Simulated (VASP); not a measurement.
# Nb in VASP: single point with PBE

Aim: the single point of Nb with PBE.

All numbers are computed with VASP 6.6.1; they aren't measurements. Logs are shortened: lines on timing, memory, paths and dates and some standing lists are left out, and cuts for length are marked.

**1. The cell of the first run**

The cell holds a slab with vacuum, 4 atoms: a = 2.868 Å, b = 5.244 Å, c = 19.312 Å, α = 90.00°, β = 90.00°, γ = 90.00°.

**2. Single point, PBE**

The input, INCAR:

```
PREC = Accurate
ENCUT = 400
EDIFF = 1E-6
ISMEAR = -1
SIGMA = 0.08
LREAL = False
LASPH = True
NELM = 120
ALGO = Normal
ISIF = 2
LWAVE = False
LCHARG = False
LDIPOL = True
IDIPOL = 3
DIPOL = 0.5 0.5 0.500
GGA = PE
NBANDS = 34
GGA_COMPAT = False
NELMDL = -8
```

The input, KPOINTS:

```
Automatic mesh
0
Gamma
  13 7 1
  0.5 0.5 0
```

The input, POSCAR:

```
Nb
1.0
    2.8683968566      0.0000000000      0.0000000000
    0.0000000000      5.2435111144      0.0000000000
    0.0000000000      0.0000000000     19.3121000000
Nb
4
Direct
    0.0000000000      0.7500000000      0.4417028273
    0.5000000000      0.2500000000      0.4415890747
    0.5000000000      0.7500000000      0.5584109312
    0.0000000000      0.2500000000      0.5582971668
```

Potentials or basis: VASP PAW PBE potentials, release 64 (Nb_sv).

Command:

```bash
$ cat potpaw_PBE.64/Nb_sv/POTCAR > POTCAR
$ mpirun -np 1 vasp_std > vasp.out
```

OUTCAR:

```text
PREC = Accurate
   ENCUT = 400
   EDIFF = 1E-6
   ISMEAR = -1
   LREAL = False
   LASPH = True
   NELM = 120
   ISIF = 2
   GGA = PE
   NELMDL = -8

 ion  position               nearest neighbor table
   1  0.000  0.750  0.442-   3 2.67   3 2.67   2 2.99   2 2.99   2 2.99   2 2.99
   2  0.500  0.250  0.442-   4 2.67   4 2.67   1 2.99   1 2.99   1 2.99   1 2.99
   3  0.500  0.750  0.558-   1 2.67   1 2.67   4 2.99   4 2.99   4 2.99   4 2.99
   4  0.000  0.250  0.558-   2 2.67   2 2.67   3 2.99   3 2.99   3 2.99   3 2.99

  LATTYP: Found a simple orthorhombic cell.
 ALAT       =     2.8683968566
 B/A-ratio  =     1.8280284691
 C/A-ratio  =     6.7327155082

  Lattice vectors:

 A1 = (   2.8683968566,   0.0000000000,   0.0000000000)
 A2 = (   0.0000000000,   5.2435111144,   0.0000000000)
 A3 = (   0.0000000000,   0.0000000000,  19.3121000000)

Analysis of symmetry for initial positions (statically):
=====================================================================
 Subroutine PRICEL returns:
 Original cell was already a primitive cell.

 Routine SETGRP: Setting up the symmetry group for a
 simple orthorhombic supercell.

 Subroutine GETGRP returns: Found  8 space group operations
 (whereof  4 operations were pure point group operations)
 out of a pool of  8 trial point group operations.

The static configuration has the point symmetry C_2h.
 The point group associated with its full space group is D_2h.

Analysis of symmetry for dynamics (positions and initial velocities):
=====================================================================
 Subroutine PRICEL returns:
 Original cell was already a primitive cell.

 Routine SETGRP: Setting up the symmetry group for a
 simple orthorhombic supercell.

 Subroutine GETGRP returns: Found  8 space group operations
 (whereof  4 operations were pure point group operations)
 out of a pool of  8 trial point group operations.

The dynamic configuration has the point symmetry C_2h.
 The point group associated with its full space group is D_2h.

 Subroutine INISYM returns: Found  8 space group operations
 (whereof  4 operations are pure point group operations),
 and found     1 'primitive' translations

----------------------------------------------------------------------------------------

                                     Primitive cell

  volume of cell :     290.4631

  direct lattice vectors                    reciprocal lattice vectors
     2.868396857  0.000000000  0.000000000     0.348626794  0.000000000  0.000000000
     0.000000000  5.243511114  0.000000000     0.000000000  0.190711906  0.000000000
     0.000000000  0.000000000 19.312100000     0.000000000  0.000000000  0.051781008

[... 97 lines left out ...]
   PSTRESS=    0.0 pullay stress
   NELECT =      52.0000    total number of electrons
   NUPDOWN=      -1.0000    fix difference up-down
   EMIN   =  10.00;   EMAX   =-10.00  energy-range for DOS
   EFERMI =   0.00;   METHOD = LEGACY
   ISMEAR =    -1;   SIGMA  =   0.08  broadening in eV -4-tet -1-fermi 0-gaus
   EFERMI_NEDOS =   21; number of points for ismear=-14 and -15
   IALGO  =     38    algorithm
   IMIX   =      4    mixing-type and parameters
     AMIX     =   0.40;   BMIX     =  1.00
     AMIX_MAG =   1.60;   BMIX_MAG =  1.00
  volume/ion in A,a.u.               =      72.62       490.04
  Fermi-wavevector in a.u.,A,eV,Ry     =   0.922668  1.743590 11.582870  0.851317
  Thomas-Fermi vector in A             =   2.048221
   LORBIT       =      0    0 simple, 1 ext, 2 COOP (PROOUT), +10 PAW based schemes
   GGA     = PE    functional components
   LHFCALC =     F    Hartree Fock is set to
   AEXX    =    0.0000 exact exchange contribution
   IVDW    =     0    specifies the selected vdW correction
   LEPSILON=     F    determine dielectric tensor
   LRPA    =     F    only Hartree local field effects (RPA)
 non-spin polarized calculation
  energy-cutoff  :      400.00
  volume of cell :      290.46
 maximum number of plane-waves:      5307
 NGX is ok and might be reduce to    20

 dipolmoment           0.000000      0.000000      0.000000 electrons x Angstroem

 number of electron      51.9999990 magnetization

 dipolmoment           0.000000      0.000000     -0.000000 electrons x Angstroem

 Free energy of the ion-electron system (eV)
  ---------------------------------------------------
  ext. energy  EPLUGINS =         0.00000000
  ---------------------------------------------------
  free energy    TOTEN  =       -36.42951947 eV

  energy without entropy =      -36.31431120  energy(sigma->0) =      -36.37191534

 E-fermi :  -0.2661     XC(G=0):  -4.1187

 val. band max:       -0.2671672548   @ k =   0.1154   0.0714   0.0000
 cond. band min:      -0.2562033159   @ k =   0.1154   0.0714   0.0000
 fundamental gap:      0.0109639389
 Fermi energy:        -0.2661355964

 k-point     1 :       0.0385    0.0714    0.0000
  band No.  band energies     occupation
      1     -55.1637      2.00000
      2     -55.0332      2.00000
      3     -54.9375      2.00000
      4     -54.8260      2.00000
      5     -31.7887      2.00000
      6     -31.6093      2.00000
[... 877 lines left out ...]
     33       2.3807      0.00000
     34       2.3807      0.00000

 [... further k-points ...]

------------------------ aborting loop because EDIFF is reached ----------------------------------------

 vacuum level on the upper side and lower side of the slab       (xc-potential included)        -0.199        -0.199

  FORCE on cell =-STRESS in cart. coord.  units (eV):
  Direction    XX          YY          ZZ          XY          YZ          ZX
  --------------------------------------------------------------------------------------
  -------------------------------------------------------------------------------------
  Total        0.5751310     -4.1664480     -0.3902093      0.0000000      0.0000000      0.0000000
  in kB        3.1723889    -22.9818831     -2.1523719      0.0000000      0.0000000      0.0000000
  external PRESSURE =      -7.3206220 kB  Pullay stress =       0.0000000 kB

 VOLUME and BASIS-vectors are now :
 -----------------------------------------------------------------------------
  energy-cutoff  :      400.00
  volume of cell :      290.46
      direct lattice vectors                 reciprocal lattice vectors
     2.868396857  0.000000000  0.000000000     0.348626794  0.000000000  0.000000000
     0.000000000  5.243511114  0.000000000     0.000000000  0.190711906  0.000000000
     0.000000000  0.000000000 19.312100000     0.000000000  0.000000000  0.051781008

 POSITION                                       TOTAL-FORCE (eV/Angst)
 -----------------------------------------------------------------------------------
      0.00000      3.93263      8.53021         0.000000      0.000000     -0.012125
      1.43420      1.31088      8.52801        -0.000000     -0.000000     -0.005080
      1.43420      3.93263     10.78409         0.000000      0.000000      0.005080
      0.00000      1.31088     10.78189         0.000000     -0.000000      0.012125
 -----------------------------------------------------------------------------------
    total drift:                                0.000000      0.000000      0.000000

  FREE ENERGIE OF THE ION-ELECTRON SYSTEM (eV)
  ---------------------------------------------------
  free  energy   TOTEN  =       -36.4295194749 eV

  energy  without entropy=      -36.3143111952  energy(sigma->0) =      -36.37191534

 vacuum level on the upper side and lower side of the slab         3.953         3.953
```

OSZICAR:

```text
N       E                     dE             d eps       ncg     rms          rms(c)
DAV:   1     0.403696623662E+03    0.40370E+03   -0.26615E+04  2784   0.109E+03
DAV:   2     0.110859056828E+02   -0.39261E+03   -0.38307E+03  2560   0.398E+02
DAV:   3    -0.347418976163E+02   -0.45828E+02   -0.44580E+02  2940   0.851E+01
[... 18 lines left out ...]
DAV:  22    -0.364294544348E+02   -0.38093E-04   -0.20321E-06  1736   0.543E-03    0.152E-03
DAV:  23    -0.364294859595E+02   -0.31525E-04   -0.24344E-06  1772   0.459E-03    0.104E-03
DAV:  24    -0.364295148928E+02   -0.28933E-04   -0.36996E-06  1772   0.445E-03    0.764E-04
DAV:  25    -0.364295188501E+02   -0.39572E-05   -0.31527E-07  1572   0.259E-03    0.330E-04
DAV:  26    -0.364295194749E+02   -0.62489E-06   -0.48144E-08  1220   0.112E-03
   1 F= -.36429519E+02 E0= -.36371915E+02  d E =-.115208E+00
```

stdout:

```text
POSCAR found type information on POSCAR Nb
 POSCAR found :  1 types and       4 ions
 scaLAPACK will be used
 LDA part: xc-table for (Slater+PW92), standard interpolation
 POSCAR, INCAR and KPOINTS ok, starting setup
 FFT: planning ... GRIDC
 FFT: planning ... GRID_SOFT
 FFT: planning ... GRID
 WAVECAR not read
 entering main loop
```

Wall time 10 min (1 thread of Intel Xeon (Emerald Rapids), shared host); peak memory 0.36 GiB.

Results:

```
Free energy            : -36.4295 eV
Largest force          : 0.012 eV/Å
Band gap on the k mesh : zero (bands 26 and 27 overlap by 1.91 eV)
```

Forces in eV/Å, atoms in the order of the input:
```
Nb   0.000  0.000 -0.012
Nb   0.000  0.000 -0.005
Nb   0.000  0.000  0.005
Nb   0.000  0.000  0.012
```

Levels at points of the mesh, in eV from the Fermi level:
```tsv
k point	band 22	band 23	band 24	band 25	band 26	band 27	band 28	band 29	band 30	band 31
(0.50, 0.50, 0.00)	-2.09	-2.09	-2.09	1.31	1.31	1.32	1.32	2.38	2.38	2.39
```
